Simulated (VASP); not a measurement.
# PtICl (R3m) in VASP: single point with PBE

Aim: the single point of PtICl with PBE.

All numbers are computed with VASP 6.6.1; they aren't measurements. Logs are shortened: lines on timing, memory, paths and dates and some standing lists are left out, and cuts for length are marked.

## (1) The cell of the first run

It takes space group R3m (No. 160, trigonal). The conventional cell has a = 4.252 Å, b = 4.252 Å, c = 17.908 Å, α = 90.00°, β = 90.00°, γ = 120.00°. Pt (site symmetry 3m) has 3 Cl at 2.46 Å and 1 I at 2.58 Å within 3.2 Å. I (site symmetry 3m) has 1 Pt at 2.58 Å and 1 Cl at 3.21 Å within 3.4 Å. Cl (site symmetry 3m) has 3 Pt at 2.46 Å and 1 I at 3.21 Å within 3.3 Å.

The cell was generated, and may not be a known phase.

## (2) Single point, PBE

Input file INCAR:

```
PREC = Accurate ; ENCUT = 500
EDIFF = 1E-6 ; ISMEAR = 0
SIGMA = 0.15 ; LREAL = False
LASPH = True ; NELM = 120
ALGO = Normal ; ISIF = 2
LWAVE = False ; LCHARG = False
GGA = PE ; NBANDS = 19
GGA_COMPAT = False
```

Input file KPOINTS:

```
Automatic mesh
0
Gamma
  3 3 3
```

Input file POSCAR:

```
PtICl
1.0
    2.1261363874      1.2275254177      5.9693246630
   -2.1261363874      1.2275254177      5.9693246630
    0.0000000000     -2.4550508292      5.9693246643
Pt I Cl
1 1 1
Direct
    0.2203724533      0.2203724533      0.2203724533
    0.3644650923      0.3644650923      0.3644650923
    0.5438837344      0.5438837344      0.5438837344
```

Potentials or basis: VASP PAW PBE potentials, release 64 (Pt, I, Cl).

The run is started by

```bash
$ cat potpaw_PBE.64/Pt/POTCAR potpaw_PBE.64/I/POTCAR potpaw_PBE.64/Cl/POTCAR > POTCAR
$ mpirun -np 1 vasp_std > vasp.out
```

OUTCAR:

```text
PREC = Accurate
   ENCUT = 500
   EDIFF = 1E-6
   ISMEAR = 0
   LREAL = False
   LASPH = True
   NELM = 120
   ISIF = 2
   GGA = PE

 ion  position               nearest neighbor table
   1  0.220  0.220  0.220-   3 2.46   3 2.46   3 2.46   2 2.58
   2  0.364  0.364  0.364-   1 2.58
   3  0.544  0.544  0.544-   1 2.46   1 2.46   1 2.46

  LATTYP: Found a trigonal (rhomboedric) cell.
 ALAT       =     6.4544644643
 COS(alpha) =     0.7829839733

  Lattice vectors:

 A1 = (   2.1261363874,   1.2275254177,   5.9693246630)
 A2 = (  -2.1261363874,   1.2275254177,   5.9693246630)
 A3 = (   0.0000000000,  -2.4550508292,   5.9693246643)

Analysis of symmetry for initial positions (statically):
=====================================================================
 Subroutine PRICEL returns:
 Original cell was already a primitive cell.

 Routine SETGRP: Setting up the symmetry group for a
 trigonal (rhombohedral) supercell.

 Subroutine GETGRP returns: Found  6 space group operations
 (whereof  6 operations were pure point group operations)
 out of a pool of 12 trial point group operations.

The static configuration has the point symmetry C_3v.

Analysis of symmetry for dynamics (positions and initial velocities):
=====================================================================
 Subroutine PRICEL returns:
 Original cell was already a primitive cell.

 Routine SETGRP: Setting up the symmetry group for a
 trigonal (rhombohedral) supercell.

 Subroutine GETGRP returns: Found  6 space group operations
 (whereof  6 operations were pure point group operations)
 out of a pool of 12 trial point group operations.

The dynamic configuration has the point symmetry C_3v.

 Subroutine INISYM returns: Found  6 space group operations
 (whereof  6 operations are pure point group operations),
 and found     1 'primitive' translations

----------------------------------------------------------------------------------------

                                     Primitive cell

  volume of cell :      93.4756

  direct lattice vectors                    reciprocal lattice vectors
     2.126136387  1.227525418  5.969324663     0.235168357  0.135774514  0.055841046
    -2.126136387  1.227525418  5.969324663    -0.235168357  0.135774514  0.055841046
     0.000000000 -2.455050829  5.969324664     0.000000000 -0.271549028  0.055841046

  length of vectors
     6.454464464  6.454464464  6.454464464     0.277231126  0.277231126  0.277231126

  position of ions in fractional coordinates (direct lattice)
     0.220372453  0.220372453  0.220372453
     0.364465092  0.364465092  0.364465092
     0.543883734  0.543883734  0.543883734

  ion indices of the primitive-cell ions
   primitive index   ion index
                 1           1
                 2           2
                 3           3

----------------------------------------------------------------------------------------

 KPOINTS: Automatic mesh

Automatic generation of k-mesh.
 Grid dimensions read from file:
 generate k-points for:    3    3    3

 Generating k-lattice:

  Cartesian coordinates                     Fractional coordinates (reciprocal lattice)
     0.078389452  0.045258171  0.018613682     0.333333333 -0.000000000 -0.000000000
    -0.078389452  0.045258171  0.018613682    -0.000000000  0.333333333 -0.000000000
     0.000000000 -0.090516343  0.018613682    -0.000000000 -0.000000000  0.333333333

  Length of vectors
     0.092410375  0.092410375  0.092410375

  Shift w.r.t. Gamma in fractional coordinates (k-lattice)
     0.000000000  0.000000000  0.000000000

 Subroutine IBZKPT returns following result:
 ===========================================

 Found      6 irreducible k-points:

 Following reciprocal coordinates:
            Coordinates               Weight
  0.000000  0.000000  0.000000      1.000000
  0.333333  0.000000  0.000000      6.000000
  0.333333  0.333333 -0.000000      6.000000
 -0.333333  0.333333  0.000000      6.000000
  0.333333  0.333333  0.333333      2.000000
 -0.333333  0.333333  0.333333      6.000000
   k-points           NKPTS =      6   k-points in BZ     NKDIM =      6   number of bands    NBANDS=     19
   number of dos      NEDOS =    301   number of ions     NIONS =      3
   total plane-waves  NPLWV = 110592
   dimension x,y,z NGX =    48 NGY =   48 NGZ =   48
   dimension x,y,z NGXF=    96 NGYF=   96 NGZF=   96
   ions per type =               1   1   1
   NGX,Y,Z   is equivalent  to a cutoff of  12.36, 12.36, 12.36 a.u.
   NGXF,Y,Z  is equivalent  to a cutoff of  24.73, 24.73, 24.73 a.u.
 SYSTEM =  unknown system
   PREC   = accura    normal or accurate (medium, high low for compatibility)
   ISTART =      0    job   : 0-new  1-cont  2-samecut
   ICHARG =      2    charge: 1-file 2-atom 10-const
   ISPIN  =      1    spin polarized calculation?
   LNONCOLLINEAR =      F non collinear calculations
   LSORBIT =      F    spin-orbit coupling
   LASPH  =      T    aspherical Exc in radial PAW
   ENCUT  =  500.0 eV  36.75 Ry    6.06 a.u.  11.77 11.77 11.77*2*pi/ulx,y,z
   NELM   =    120;   NELMIN=  2; NELMDL= -5     # of ELM steps
   EDIFF  = 0.1E-05   stopping-criterion for ELM
   LREAL  =      F    real-space projection
   EDIFFG = 0.1E-04   stopping-criterion for IOM
   NSW    =      0    number of steps for IOM
   IBRION =     -1    ionic relax: 0-MD 1-quasi-New 2-CG
   NFREE  =      0    steps in history (QN), initial steepest desc. (CG)
   ISIF   =      2    stress and relaxation
   ISYM   =      2    0-nonsym 1-usesym 2-fastsym
   POTIM  = 0.5000    time-step for ionic-motion
   TEBEG  =    0.0;   TEEND  =   0.0 temperature during run
   PSTRESS=    0.0 pullay stress
   NELECT =      24.0000    total number of electrons
   NUPDOWN=      -1.0000    fix difference up-down
   EMIN   =  10.00;   EMAX   =-10.00  energy-range for DOS
   EFERMI =   0.00;   METHOD = LEGACY
   ISMEAR =     0;   SIGMA  =   0.15  broadening in eV -4-tet -1-fermi 0-gaus
   EFERMI_NEDOS =   21; number of points for ismear=-14 and -15
   IALGO  =     38    algorithm
   IMIX   =      4    mixing-type and parameters
     AMIX     =   0.40;   BMIX     =  1.00
     AMIX_MAG =   1.60;   BMIX_MAG =  1.00
  volume/ion in A,a.u.               =      31.16       210.27
  Fermi-wavevector in a.u.,A,eV,Ry     =   1.040509  1.966277 14.730473  1.082659
  Thomas-Fermi vector in A             =   2.175088
   LORBIT       =      0    0 simple, 1 ext, 2 COOP (PROOUT), +10 PAW based schemes
   GGA     = PE    functional components
   LHFCALC =     F    Hartree Fock is set to
   AEXX    =    0.0000 exact exchange contribution
   IVDW    =     0    specifies the selected vdW correction
   LEPSILON=     F    determine dielectric tensor
   LRPA    =     F    only Hartree local field effects (RPA)
 non-spin polarized calculation
 Gauss-broadening in eV      SIGMA  =   0.15
  energy-cutoff  :      500.00
  volume of cell :       93.48
 maximum number of plane-waves:      2401
   NGX = 23   NGY = 23   NGZ = 23

 number of electron      24.0000000 magnetization

 Free energy of the ion-electron system (eV)
  ---------------------------------------------------
  ext. energy  EPLUGINS =         0.00000000
  ---------------------------------------------------
  free energy    TOTEN  =        -8.34564021 eV

  energy without entropy =       -8.30739505  energy(sigma->0) =       -8.32651763

 E-fermi :   3.1510     XC(G=0):  -8.5895

 val. band max:        2.9687390436   @ k =   0.0000   0.0000   0.0000
 cond. band min:       3.1866919122   @ k =   0.3333   0.3333  -0.0000
 fundamental gap:      0.2179528686
 Fermi energy:         3.1510020114

 k-point     1 :       0.0000    0.0000    0.0000
  band No.  band energies     occupation
      1     -13.5362      2.00000
      2      -9.1506      2.00000
      3      -2.9411      2.00000
      4      -2.9411      2.00000
      5      -2.0931      2.00000
      6      -0.1757      2.00000
      7       0.5110      2.00000
      8       0.5110      2.00000
      9       2.5861      2.00000
     10       2.9687      1.91427
     11       2.9687      1.91427
     12       3.6921      0.00000
     13       3.6921      0.00000
     14       3.9730      0.00000
     15       9.1037      0.00000
     16      10.1517      0.00000
     17      10.1517      0.00000
     18      11.5076      0.00000
     19      11.7417      0.00000

 k-point     2 :       0.3333    0.0000    0.0000
  band No.  band energies     occupation
      1     -13.3697      2.00000
      2      -8.9740      2.00000
      3      -3.2709      2.00000
      4      -2.4788      2.00000
      5      -2.0443      2.00000
      6      -0.5132      2.00000
      7       0.3707      2.00000
      8       0.7961      2.00000
      9       1.4506      2.00000
     10       1.8126      2.00000
     11       2.2203      2.00000
     12       2.8977      1.98308
     13       3.3076      0.13991
     14       5.7332      0.00000
     15       9.1034      0.00000
     16       9.6989      0.00000
     17      10.0824      0.00000
     18      11.5292      0.00000
     19      12.0952      0.00000

 k-point     3 :       0.3333    0.3333   -0.0000
  band No.  band energies     occupation
      1     -13.3656      2.00000
      2      -8.9898      2.00000
      3      -3.2479      2.00000
      4      -2.4889      2.00000
      5      -1.9783      2.00000
      6      -0.6688      2.00000
      7       0.4854      2.00000
      8       0.7311      2.00000
      9       1.4934      2.00000
     10       1.9823      2.00000
     11       2.0633      2.00000
     12       2.9069      1.97863
     13       3.1867      0.73650
     14       6.0222      0.00000
     15       8.6869      0.00000
     16       9.7215      0.00000
     17      10.5099      0.00000
     18      11.8176      0.00000
     19      12.3438      0.00000

 k-point     4 :      -0.3333    0.3333    0.0000
  band No.  band energies     occupation
      1     -13.2825      2.00000
      2      -8.8864      2.00000
      3      -3.2557      2.00000
      4      -2.2705      2.00000
      5      -2.0021      2.00000
      6      -0.6349      2.00000
      7       0.0199      2.00000
      8       0.6038      2.00000
      9       1.1453      2.00000
     10       1.6629      2.00000
     11       1.9243      2.00000
     12       2.0844      2.00000
     13       3.2928      0.18132
     14       6.9552      0.00000
     15       9.4398      0.00000
     16       9.7290      0.00000
     17      10.8673      0.00000
     18      11.5805      0.00000
     19      12.1286      0.00000

 k-point     5 :       0.3333    0.3333    0.3333
  band No.  band energies     occupation
      1     -13.5235      2.00000
      2      -9.1990      2.00000
      3      -2.9444      2.00000
      4      -2.9444      2.00000
      5      -1.8103      2.00000
      6      -0.5105      2.00000
      7       0.5680      2.00000
      8       0.5680      2.00000
      9       2.2858      2.00000
     10       2.8018      1.99901
     11       2.8018      1.99901
     12       3.7913      0.00000
     13       3.7913      0.00000
     14       4.8344      0.00000
     15       8.7231      0.00000
     16      10.0429      0.00000
     17      10.0429      0.00000
     18      10.7735      0.00000
     19      11.9601      0.00000

 k-point     6 :      -0.3333    0.3333    0.3333
  band No.  band energies     occupation
      1     -13.3612      2.00000
      2      -9.0056      2.00000
      3      -3.2704      2.00000
      4      -2.4861      2.00000
      5      -1.8725      2.00000
      6      -0.7433      2.00000
      7       0.4534      2.00000
      8       0.7905      2.00000
      9       1.4704      2.00000
     10       1.8419      2.00000
     11       2.1151      2.00000
     12       2.8943      1.98449
     13       3.3882      0.02530
     14       6.0008      0.00000
     15       8.7232      0.00000
     16       9.0981      0.00000
     17      10.7481      0.00000
     18      11.6336      0.00000
     19      12.7161      0.00000

------------------------ aborting loop because EDIFF is reached ----------------------------------------

  FORCE on cell =-STRESS in cart. coord.  units (eV):
  Direction    XX          YY          ZZ          XY          YZ          ZX
  --------------------------------------------------------------------------------------
  -------------------------------------------------------------------------------------
  Total       -0.0379076     -0.0379076      0.1884109      0.0000000      0.0000000      0.0000000
  in kB       -0.6497392     -0.6497392      3.2293760      0.0000000      0.0000000      0.0000000
  external PRESSURE =       0.6432992 kB  Pullay stress =       0.0000000 kB

 VOLUME and BASIS-vectors are now :
 -----------------------------------------------------------------------------
  energy-cutoff  :      500.00
  volume of cell :       93.48
      direct lattice vectors                 reciprocal lattice vectors
     2.126136387  1.227525418  5.969324663     0.235168357  0.135774514  0.055841046
    -2.126136387  1.227525418  5.969324663    -0.235168357  0.135774514  0.055841046
     0.000000000 -2.455050829  5.969324664     0.000000000 -0.271549028  0.055841046

 POSITION                                       TOTAL-FORCE (eV/Angst)
 -----------------------------------------------------------------------------------
      0.00000      0.00000      3.94642         0.000000      0.000000      0.004804
      0.00000      0.00000      6.52683         0.000000     -0.000000     -0.021719
      0.00000      0.00000      9.73986         0.000000      0.000000      0.016916
 -----------------------------------------------------------------------------------
    total drift:                                0.000000     -0.000000      0.000014

  FREE ENERGIE OF THE ION-ELECTRON SYSTEM (eV)
  ---------------------------------------------------
  free  energy   TOTEN  =        -8.3456402058 eV

  energy  without entropy=       -8.3073950462  energy(sigma->0) =       -8.32651763
```

It took 44 s on 1 thread of Intel Xeon 8481C, shared host; peak memory 0.31 GiB.

Results:

```yaml
Free_energy: -8.3456 eV
Pressure: 0.1 GPa
Largest_force: 0.022 eV/Å
Band_gap_on_the_k_mesh: zero (bands 12 and 13 overlap by 0.60 eV)
```

Forces on the atoms (eV/Å):
```
Pt   0.000  0.000  0.005
I    0.000  0.000 -0.022
Cl   0.000  0.000  0.017
```

Stress tensor (GPa, compression positive):
```
-0.06  0.00  0.00
 0.00 -0.06  0.00
 0.00  0.00  0.32
```

Caveat: the k points lie up to 0.58 Å⁻¹ apart, too coarse for converged energies and pressures of a metal; spin-orbit coupling is left out, which moves the levels of the heavy elements.

The gap in the log of VASP goes by the Fermi energy; the results here count the filled bands.